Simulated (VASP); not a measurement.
# Rh (P6_3/mmc) in VASP: single point with LDA

Aim: the single point of Rh with LDA.

Everything below comes from runs of VASP 6.6.1. Logs are shortened: lines on timing, memory, paths and dates and some standing lists are left out, and cuts for length are marked.

## Step 1: The cell of the first run

The structure is hexagonal, space group P6_3/mmc (No. 194). Conventional cell: a = 2.731 Å, b = 2.731 Å, c = 4.428 Å, α = 90.00°, β = 90.00°, γ = 120.00°. Rh (site symmetry -6m2) has 12 Rh at 2.72 to 2.73 Å within 3.6 Å.

This isn't the form of Rh at room conditions, which is fcc.

## Step 2: Single point, LDA, collinear spin, ferromagnetic start

Contents of POSCAR:

```
Rh
1.0
    2.7309790422      0.0000000000      0.0000000000
   -1.3654895211      2.3650972278      0.0000000000
    0.0000000000      0.0000000000      4.4284890000
Rh
2
Direct
    0.6666666667      0.3333333333      0.7500000000
    0.3333333333      0.6666666667      0.2500000000
```

Contents of INCAR.step1:

```
SYSTEM = Rh
ALGO = Normal
EDIFF = 1E-6
ENCUT = 520
ISIF = 2
ISMEAR = -1
ISPIN = 2
LASPH = .TRUE.
LCHARG = .TRUE.
LMAXMIX = 4
LREAL = .FALSE.
LWAVE = .FALSE.
MAGMOM = 1 1
NBANDS = 26
NELM = 150
PREC = Accurate
SIGMA = 0.05
```

Contents of KPOINTS.step1:

```
k-points
0
G
  16 16 9
  0 0 0
```

Contents of INCAR.step2:

```
SYSTEM = Rh
ALGO = Normal
EDIFF = 1E-6
ENCUT = 520
ICHARG = 11
ISIF = 2
ISMEAR = -5
ISPIN = 2
LASPH = .TRUE.
LCHARG = .FALSE.
LMAXMIX = 4
LORBIT = 11
LREAL = .FALSE.
LWAVE = .FALSE.
MAGMOM = 1 1
NEDOS = 2001
NELM = 150
PREC = Accurate
SIGMA = 0.05
```

Contents of KPOINTS.step2:

```
k-points
0
G
  24 24 14
  0 0 0
```

Potentials or basis: VASP PAW LDA potentials, release 64 (Rh_pv).

Started as:

```sh
$ cat potpaw_LDA.64/Rh_pv/POTCAR > POTCAR
$ cp INCAR.step1 INCAR
$ cp KPOINTS.step1 KPOINTS
$ mpirun -np 1 vasp_std > vasp.out
$ cp INCAR.step2 INCAR
$ cp KPOINTS.step2 KPOINTS
$ mpirun -np 1 vasp_std > vasp.out
```

OUTCAR:

```text
SYSTEM = Rh
   EDIFF = 1E-6
   ENCUT = 520
   ICHARG = 11
   ISIF = 2
   ISMEAR = -5
   ISPIN = 2
   LASPH = .TRUE.
   LORBIT = 11
   LREAL = .FALSE.
   NELM = 150
   PREC = Accurate

 ion  position               nearest neighbor table
   1  0.667  0.333  0.750-   2 2.72   2 2.72   2 2.72   2 2.72   2 2.72   2 2.72
   2  0.333  0.667  0.250-   1 2.72   1 2.72   1 2.72   1 2.72   1 2.72   1 2.72

  LATTYP: Found a hexagonal cell.
 ALAT       =     2.7309790422
 C/A-ratio  =     1.6215756077

  Lattice vectors:

 A1 = (   2.7309790422,   0.0000000000,   0.0000000000)
 A2 = (  -1.3654895211,   2.3650972278,   0.0000000000)
 A3 = (   0.0000000000,   0.0000000000,   4.4284890000)

Analysis of symmetry for initial positions (statically):
=====================================================================
 Subroutine PRICEL returns:
 Original cell was already a primitive cell.

 Routine SETGRP: Setting up the symmetry group for a
 hexagonal supercell.

 Subroutine GETGRP returns: Found 24 space group operations
 (whereof 12 operations were pure point group operations)
 out of a pool of 24 trial point group operations.

The static configuration has the point symmetry D_3d.
 The point group associated with its full space group is D_6h.

Analysis of symmetry for dynamics (positions and initial velocities):
=====================================================================
 Subroutine PRICEL returns:
 Original cell was already a primitive cell.

 Routine SETGRP: Setting up the symmetry group for a
 hexagonal supercell.

 Subroutine GETGRP returns: Found 24 space group operations
 (whereof 12 operations were pure point group operations)
 out of a pool of 24 trial point group operations.

The dynamic configuration has the point symmetry D_3d.
 The point group associated with its full space group is D_6h.

Analysis of structural, dynamic, and magnetic symmetry:
=====================================================================
 Subroutine PRICEL returns:
 Original cell was already a primitive cell.

 Routine SETGRP: Setting up the symmetry group for a
 hexagonal supercell.

 Subroutine GETGRP returns: Found 24 space group operations
 (whereof 12 operations were pure point group operations)
 out of a pool of 24 trial point group operations.

The overall configuration has the point symmetry D_3d.
 The point group associated with its full space group is D_6h.

 Subroutine INISYM returns: Found 24 space group operations
 (whereof 12 operations are pure point group operations),
 and found     1 'primitive' translations

----------------------------------------------------------------------------------------

                                     Primitive cell

  volume of cell :      28.6037

  direct lattice vectors                    reciprocal lattice vectors
     2.730979042  0.000000000  0.000000000     0.366169049  0.211407799  0.000000000
    -1.365489521  2.365097228  0.000000000     0.000000000  0.422815599  0.000000000
     0.000000000  0.000000000  4.428489000     0.000000000  0.000000000  0.225810655

  length of vectors
     2.730979042  2.730979042  4.428489000     0.422815599  0.422815599  0.225810655

  position of ions in fractional coordinates (direct lattice)
     0.666666667  0.333333333  0.750000000
     0.333333333  0.666666667  0.250000000

  ion indices of the primitive-cell ions
   primitive index   ion index
                 1           1
                 2           2

----------------------------------------------------------------------------------------

 KPOINTS: k-points

Automatic generation of k-mesh.
 Grid dimensions read from file:
 generate k-points for:   24   24   14

 Generating k-lattice:

  Cartesian coordinates                     Fractional coordinates (reciprocal lattice)
     0.015257044  0.008808658  0.000000000     0.041666667  0.000000000  0.000000000
     0.000000000  0.017617317  0.000000000     0.000000000  0.041666667  0.000000000
     0.000000000  0.000000000  0.016129332     0.000000000  0.000000000  0.071428571

  Length of vectors
     0.017617317  0.017617317  0.016129332

  Shift w.r.t. Gamma in fractional coordinates (k-lattice)
     0.000000000  0.000000000  0.000000000

 TETIRR: Found   8183 inequivalent tetrahedra from    48384

 Subroutine IBZKPT returns following result:
 ===========================================

 Found    488 irreducible k-points:

 Following reciprocal coordinates:
            Coordinates               Weight
  0.000000  0.000000  0.000000      1.000000
  0.041667 -0.000000  0.000000      6.000000
  0.083333 -0.000000  0.000000      6.000000
  0.125000  0.000000  0.000000      6.000000
  0.166667  0.000000  0.000000      6.000000
  0.208333  0.000000  0.000000      6.000000
[... 16 lines left out ...]
  0.416667  0.041667  0.000000     12.000000
  0.458333  0.041667  0.000000     12.000000
 [... further k-points ...]
   k-points           NKPTS =    488   k-points in BZ     NKDIM =    488   number of bands    NBANDS=     20
   number of dos      NEDOS =   2001   number of ions     NIONS =      2
   total plane-waves  NPLWV =  14400
   dimension x,y,z NGX =    20 NGY =   20 NGZ =   36
   dimension x,y,z NGXF=    40 NGYF=   40 NGZF=   72
   ions per type =               2
   NGX,Y,Z   is equivalent  to a cutoff of  12.17, 12.17, 13.51 a.u.
   NGXF,Y,Z  is equivalent  to a cutoff of  24.35, 24.35, 27.03 a.u.
 SYSTEM =  Rh
   PREC   = accura    normal or accurate (medium, high low for compatibility)
   ISTART =      0    job   : 0-new  1-cont  2-samecut
   ICHARG =     11    charge: 1-file 2-atom 10-const
   ISPIN  =      2    spin polarized calculation?
   LNONCOLLINEAR =      F non collinear calculations
   LSORBIT =      F    spin-orbit coupling
   LASPH  =      T    aspherical Exc in radial PAW
   ENCUT  =  520.0 eV  38.22 Ry    6.18 a.u.   5.08  5.08  8.23*2*pi/ulx,y,z
   NELM   =    150;   NELMIN=  2; NELMDL=  0     # of ELM steps
   EDIFF  = 0.1E-05   stopping-criterion for ELM
   LREAL  =      F    real-space projection
   EDIFFG = 0.1E-04   stopping-criterion for IOM
   NSW    =      0    number of steps for IOM
   IBRION =     -1    ionic relax: 0-MD 1-quasi-New 2-CG
   NFREE  =      0    steps in history (QN), initial steepest desc. (CG)
   ISIF   =      2    stress and relaxation
   ISYM   =      2    0-nonsym 1-usesym 2-fastsym
   POTIM  = 0.5000    time-step for ionic-motion
   TEBEG  =    0.0;   TEEND  =   0.0 temperature during run
   PSTRESS=    0.0 pullay stress
   NELECT =      30.0000    total number of electrons
   NUPDOWN=      -1.0000    fix difference up-down
   EMIN   =  10.00;   EMAX   =-10.00  energy-range for DOS
   EFERMI =   0.00;   METHOD = LEGACY
   ISMEAR =    -5;   SIGMA  =   0.05  broadening in eV -4-tet -1-fermi 0-gaus
   EFERMI_NEDOS =   21; number of points for ismear=-14 and -15
   IALGO  =     38    algorithm
   IMIX   =      4    mixing-type and parameters
     AMIX     =   0.40;   BMIX     =  1.00
     AMIX_MAG =   1.60;   BMIX_MAG =  1.00
  volume/ion in A,a.u.               =      14.30        96.51
  Fermi-wavevector in a.u.,A,eV,Ry     =   1.663314  3.143208 37.642066  2.766614
  Thomas-Fermi vector in A             =   2.750053
   LORBIT       =     11    0 simple, 1 ext, 2 COOP (PROOUT), +10 PAW based schemes
   GGA     = CA    functional components
   LHFCALC =     F    Hartree Fock is set to
   AEXX    =    0.0000 exact exchange contribution
   IVDW    =     0    specifies the selected vdW correction
   LEPSILON=     F    determine dielectric tensor
   LRPA    =     F    only Hartree local field effects (RPA)
 spin polarized calculation
 Fermi weights with tetrahedron method with Bloechl corrections
  energy-cutoff  :      520.00
  volume of cell :       28.60
 maximum number of plane-waves:       785

 number of electron      30.0000009 magnetization       0.0006149

 Free energy of the ion-electron system (eV)
  ---------------------------------------------------
  ext. energy  EPLUGINS =         0.00000000
  ---------------------------------------------------
  free energy    TOTEN  =       -17.15990299 eV

  energy without entropy =      -17.15990299  energy(sigma->0) =      -17.15990299

 E-fermi :  11.0861     XC(G=0): -14.1007

 val. band max:       11.2137951403   @ k =   0.0000   0.0000   0.0000
 cond. band min:      11.0483664985   @ k =   0.3333   0.3333   0.1429
 fundamental gap:     -0.1654286418
 Fermi energy:        11.0861281064

 spin component 1

 k-point     1 :       0.0000    0.0000    0.0000
  band No.  band energies     occupation
      1     -35.7618      1.00000
      2     -35.1768      1.00000
      3     -35.1768      1.00000
      4     -35.1000      1.00000
      5     -35.0824      1.00000
      6     -35.0824      1.00000
[... 12 lines left out ...]
     19      19.2286      0.00000
     20      26.9515      0.00000
[... 507 lines left out ...]
 k-point    24 :       0.4583    0.0417    0.0000
  band No.  band energies     occupation
      1     -35.6597      1.00000
      2     -35.5571      1.00000
      3     -35.4757      1.00000
      4     -35.3281      1.00000
      5     -35.2604      1.00000
      6     -35.1746      1.00000
[... 12 lines left out ...]
     19      21.0384      0.00000
     20      21.5332      0.00000

 [... further k-points ...]

 spin component 2

 k-point     1 :       0.0000    0.0000    0.0000
  band No.  band energies     occupation
      1     -35.7616      1.00000
      2     -35.1766      1.00000
      3     -35.1766      1.00000
      4     -35.0998      1.00000
      5     -35.0822      1.00000
      6     -35.0822      1.00000
[... 12 lines left out ...]
     19      19.2288      0.00000
     20      26.9516      0.00000
[... 507 lines left out ...]
 k-point    24 :       0.4583    0.0417    0.0000
  band No.  band energies     occupation
      1     -35.6595      1.00000
      2     -35.5569      1.00000
      3     -35.4755      1.00000
      4     -35.3278      1.00000
      5     -35.2602      1.00000
      6     -35.1744      1.00000
[... 12 lines left out ...]
     19      21.0385      0.00000
     20      21.5333      0.00000

 [... further k-points ...]

------------------------ aborting loop because EDIFF is reached ----------------------------------------

  FORCE on cell =-STRESS in cart. coord.  units (eV):
  Direction    XX          YY          ZZ          XY          YZ          ZX
  --------------------------------------------------------------------------------------
  -------------------------------------------------------------------------------------
  Total       -3.3128494     -3.3128494     -3.6111335      0.0000000     -0.0000000      0.0000000
  in kB     -185.5621264   -185.5621265   -202.2698659      0.0000000     -0.0000000      0.0000000
  external PRESSURE =    -191.1313729 kB  Pullay stress =       0.0000000 kB

 VOLUME and BASIS-vectors are now :
 -----------------------------------------------------------------------------
  energy-cutoff  :      520.00
  volume of cell :       28.60
      direct lattice vectors                 reciprocal lattice vectors
     2.730979042  0.000000000  0.000000000     0.366169049  0.211407799  0.000000000
    -1.365489521  2.365097228  0.000000000     0.000000000  0.422815599  0.000000000
     0.000000000  0.000000000  4.428489000     0.000000000  0.000000000  0.225810655

 POSITION                                       TOTAL-FORCE (eV/Angst)
 -----------------------------------------------------------------------------------
      1.36549      0.78837      3.32137         0.000000      0.000000      0.000000
     -0.00000      1.57673      1.10712        -0.000000     -0.000000     -0.000000
 -----------------------------------------------------------------------------------
    total drift:                               -0.000000      0.000000     -0.000000

  FREE ENERGIE OF THE ION-ELECTRON SYSTEM (eV)
  ---------------------------------------------------
  free  energy   TOTEN  =       -17.1599029920 eV

  energy  without entropy=      -17.1599029920  energy(sigma->0) =      -17.15990299

 total charge

# of ion       s       p       d       tot
------------------------------------------
    1        0.396   6.279   7.041  13.716
    2        0.396   6.279   7.041  13.716
--------------------------------------------------
tot          0.792  12.559  14.082  27.433

 magnetization (x)

# of ion       s       p       d       tot
------------------------------------------
    1       -0.000  -0.000   0.000   0.000
    2       -0.000  -0.000   0.000   0.000
--------------------------------------------------
tot         -0.000  -0.000   0.000   0.000
```

It took 3.2 min on 1 thread of AMD EPYC 9R45 (Zen 5), shared host; peak memory 0.45 GiB.

Results:

```yaml
Net_moment: 0.00 μB per cell
Valence_electrons_inside_the_program's_atomic_spheres: Rh 13.72
```

Levels at points of the mesh, in eV from the Fermi level:
Spin up:
| k point | band 12 | band 13 | band 14 | band 15 | band 16 | band 17 | band 18 | band 19 |
| --- | --- | --- | --- | --- | --- | --- | --- | --- |
| (0.00, 0.00, 0.00) | -2.39 | -2.39 | -1.80 | -1.80 | 0.13 | 0.13 | 0.70 | 8.14 |
| (0.50, 0.00, 0.00) | -2.15 | -2.06 | 0.41 | 0.58 | 0.70 | 2.90 | 4.91 | 9.95 |
| (0.00, 0.00, 0.50) | -2.98 | -2.98 | -2.98 | -0.42 | -0.42 | -0.42 | -0.42 | 14.62 |
| (0.50, 0.00, 0.50) | -1.58 | -0.29 | -0.29 | 0.58 | 0.58 | 2.58 | 2.58 | 8.90 |
Spin down:
| k point | band 11 | band 12 | band 13 | band 14 | band 15 | band 16 | band 17 | band 18 | band 19 | band 20 |
| --- | --- | --- | --- | --- | --- | --- | --- | --- | --- | --- |
| (0.00, 0.00, 0.00) | -2.88 | -2.39 | -2.39 | -1.80 | -1.80 | 0.13 | 0.13 | 0.70 | 8.14 | 15.87 |
| (0.50, 0.00, 0.00) | -2.59 | -2.15 | -2.06 | 0.41 | 0.58 | 0.70 | 2.90 | 4.91 | 9.95 | 10.43 |
| (0.00, 0.00, 0.50) | -2.98 | -2.98 | -2.98 | -2.98 | -0.42 | -0.42 | -0.42 | -0.42 | 14.62 | 14.62 |
| (0.50, 0.00, 0.50) | -1.58 | -1.58 | -0.29 | -0.29 | 0.58 | 0.58 | 2.58 | 2.58 | 8.90 | 8.90 |
